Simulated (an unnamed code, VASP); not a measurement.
## One calculation of PdPt3S8, two programs

```
Pd Pt S
1.0
     3.57234    0.00000    0.00000
    -1.78617    3.09374    0.00000
     0.00000    0.00000   25.85166
Pd Pt S
1 3 8
Direct
  0.00000 0.00000 0.00000
  0.00000 0.00000 0.24838
  0.00000 0.00000 0.50000
  0.00000 0.00000 0.75162
  0.66667 0.33333 0.20080
  0.66667 0.33333 0.45242
  0.66667 0.33333 0.70404
  0.66667 0.33333 0.95244
  0.33333 0.66667 0.04756
  0.33333 0.66667 0.29596
  0.33333 0.66667 0.54758
  0.33333 0.66667 0.79920
```

Alike in both runs: functional PBE; k mesh 12 × 12 × 1; occupations gaussian, width 0.02 eV; no spin polarisation.

The unnamed code relaxed the structure, and its values are those at the end. VASP's run is a single point on that final structure, the one shown.

```csv
,VASP,unnamed code
version,VASP 6.6.1,unnamed code
potentials or method,"VASP PAW PBE potentials, release 64 (Pd, Pt, S), cutoff 520 eV","scalar-relativistic, plane waves, PAW"
valence electrons in the cell,88,120
```

The unnamed code gave:

```
gap on the k mesh at the Fermi level (eV) : 1.10
least direct gap on the mesh (eV)         : 1.20
pressure (GPa)                            : 0.0
rms of the force components (eV/Å)        : 0.000
```

Q: Estimate VASP's values.

A: gap on the k mesh at the Fermi level (eV): 1.10; least direct gap on the mesh (eV): 1.20; pressure (GPa): -0.3; rms of the force components (eV/Å): 0.016.

VASP's potentials hold 88 valence electrons a cell and the unnamed code's 120, so a difference there can come from the potentials and not from the codes.

Neither program's run includes spin-orbit coupling.

Run times:

- unnamed code: 61 s of wall time on 1 thread of an Intel Xeon at 2.7 GHz, started by `dft run input.yaml --threads 1 --pin off --max-ram 2560MiB --backend cpu --events-out ev --progress --plain --runs-dir out`.

Each time is that of a single run on a host shared with other jobs, which can slow it. The unnamed code's time covers its whole relaxation, of 2 steps. The unnamed code was a development build.
